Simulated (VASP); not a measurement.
## Ta6C: single point with PBE

System: Ta6C, a slab with vacuum.

```
Ta C
1.0
     4.69373    0.00000    0.00000
    -2.34686    4.06489    0.00000
     0.00000    0.00000   19.98819
Ta C
6 1
Direct
  0.66667 0.33333 0.20012
  0.33333 0.66667 0.24805
  0.00000 0.00000 0.29599
  0.66667 0.33333 0.34018
  0.33333 0.66667 0.38197
  0.00000 0.00000 0.42466
  0.22222 0.88889 0.48273
```

| Item | Value |
| --- | --- |
| Program | VASP 6.6.1 |
| Task | single point |
| Functional | PBE |
| Potentials or basis | VASP PAW PBE potentials, release 64 (Ta_pv, C) |
| Cutoff | 520 eV |
| k mesh | 6 × 6 × 1 |
| Occupations | gaussian, width 0.1 eV |
| Spin | no spin polarisation |

| Quantity | Value |
| --- | --- |
| Largest force | 4.778 eV/Å |
| Band gap on the k mesh | zero (bands 35 and 36 overlap by 0.28 eV) |

Forces on the atoms (eV/Å):
```
Ta   0.067 -0.034  1.981
Ta  -0.174 -0.006 -0.618
Ta   0.102  0.113 -3.032
Ta   0.143  0.091 -0.626
Ta  -0.805  0.444  1.836
Ta  -3.804  1.073  0.344
C    4.472 -1.681  0.115
```

Levels at points of the mesh, in eV from the Fermi level:
```csv
k point,band 33,band 34,band 35,band 36,band 37,band 38
"(0.00, 0.00, 0.00)",-0.57,-0.56,-0.14,-0.02,0.14,0.42
"(0.50, 0.00, 0.00)",-0.82,-0.48,-0.10,0.08,0.63,0.72
"(0.00, 0.50, 0.00)",-0.76,-0.48,-0.01,0.24,0.47,0.78
"(0.50, 0.50, 0.00)",-0.58,-0.41,-0.21,-0.12,0.38,0.64
```

Wall time 8.2 min on 1 thread of Intel(R) Xeon(R) 6975P-C (Granite Rapids), with other jobs on the host, peak memory 0.6 GiB.

Caveat: spin-orbit coupling is left out, which moves the levels of the heavy elements.
